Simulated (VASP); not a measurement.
Write the native input for VASP 6.6.1 that does the following.

| Property | Result |
| --- | --- |
| Task | relaxation of the atoms |
| Functional | PBE |
| Potentials or basis | VASP PAW PBE potentials, release 64 (Zn, O) |
| Cutoff | 520 eV |
| k mesh | 9 × 6 × 1 |
| Occupations | fermi-dirac, width 0.02 eV |
| Spin | no spin polarisation |
| Dipole correction | yes |
| Further INCAR settings | ALGO = Normal; EDIFF = 1e-06; IBRION = 2; EDIFFG = -0.01; NSW = 60 |

The structure of ZnO lies in POSCAR:

```
ZnO
1.0
    3.2791047000      0.0000000000      0.0000000000
    0.0000000000      5.2939910131      0.0000000000
    0.0000000000      0.0000000000     16.9466000000
Zn O
2 2
Direct
    0.7500000000      0.0604846020      0.4720712123
    0.2500000000      0.5604846020      0.5279287877
    0.7500000000      0.4395153980      0.4720712123
    0.2500000000      0.9395153980      0.5279287877
```

The input as run:

INCAR

```
SYSTEM = ZnO
ALGO     = Normal         ! electronic algorithm
DIPOL    = 0.5 0.5 0.500
EDIFF    = 1E-6           ! SCF threshold, eV
EDIFFG   = -0.01          ! ionic threshold
ENCUT    = 520            ! plane-wave cutoff, eV
GGA      = PE             ! functional
IBRION   = 2              ! ionic algorithm
IDIPOL   = 3            
ISIF     = 2              ! what is computed and relaxed
ISMEAR   = -1             ! smearing method
LASPH    = .TRUE.         ! aspherical terms in the spheres
LCHARG   = .FALSE.        ! write CHGCAR
LDIPOL   = .TRUE.       
LREAL    = .FALSE.        ! projectors in reciprocal space
LWAVE    = .FALSE.        ! write WAVECAR
NELM     = 80             ! most SCF steps
NSW      = 60             ! ionic steps
PREC     = Accurate       ! precision mode
SIGMA    = 0.02           ! smearing width, eV
```

KPOINTS

```
k-points
0
G
  9 6 1
  0 0 0
```

Potentials or basis: VASP PAW PBE potentials, release 64 (Zn, O).

Launch:

```sh
$ cat potpaw_PBE.64/Zn/POTCAR potpaw_PBE.64/O/POTCAR > POTCAR
$ mpirun -np 1 vasp_std > vasp.out
```

Results of the run:

```yaml
Energy_gained_by_relaxing: 263.3 meV/atom
Ionic_steps: 25
Largest_force_after_relaxing: 0.006 eV/Å
Band_gap_on_the_k_mesh: 1.77 eV
```

Wall time 33 min on 1 thread of Intel(R) Xeon(R) Processor (Emerald Rapids), on a shared host, peak memory 0.42 GiB.
